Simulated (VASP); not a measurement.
A run of VASP 6.6.1 is set up as follows.

Contents of INCAR:

```
SYSTEM = WC
PREC     = Accurate       ! precision mode
ENCUT    = 600            ! plane-wave cutoff, eV
EDIFF    = 1E-6           ! SCF threshold, eV
ISMEAR   = -1             ! smearing method
SIGMA    = 0.1            ! smearing width, eV
LREAL    = .FALSE.        ! projectors in reciprocal space
LASPH    = .TRUE.         ! aspherical terms in the spheres
NELM     = 120            ! most SCF steps
ALGO     = Normal         ! electronic algorithm
ISIF     = 2              ! what is computed and relaxed
LWAVE    = .FALSE.        ! write WAVECAR
LCHARG   = .FALSE.        ! write CHGCAR
GGA      = PS             ! functional
NBANDS   = 16             ! bands
GGA_COMPAT= .FALSE.
```

Contents of KPOINTS:

```
Automatic mesh
0
G
  11 11 10
  0 0 0
```

Contents of POSCAR:

```
WC
1.0
    2.9065000000      0.0000000000      0.0000000000
   -1.4532500000      2.5171000000      0.0000000000
    0.0000000000      0.0000000000      2.8366000000
W C
1 1
Direct
    0.0000000000      0.0000000000      0.0000000000
    0.6666666667      0.3333333333      0.5000000000
```

Potentials or basis: VASP PAW PBE potentials, release 64 (W_sv, C).

Run with:

```console
$ cat potpaw_PBE.64/W_sv/POTCAR potpaw_PBE.64/C/POTCAR > POTCAR
$ mpirun -np 1 vasp_std > vasp.out
```

Q: Estimate the band gap on the k mesh.

A: Zero (bands 9 and 10 overlap by 1.26 eV).

Q: Predict the pressure.

A: -2.3 GPa.

Stress tensor (GPa, compression positive):
```
-2.02  0.00  0.00
 0.00 -2.02  0.00
 0.00  0.00 -2.95
```

Caveat: the PAW data sets were made with another functional, which shifts forces and pressure a little; spin-orbit coupling is left out, which moves the levels of the heavy elements.

The PBEsol single point behind this (2 atoms in its input) took 18 s of wall time on one MPI rank of Intel Xeon 8481C. The host was shared, so the time is rough.
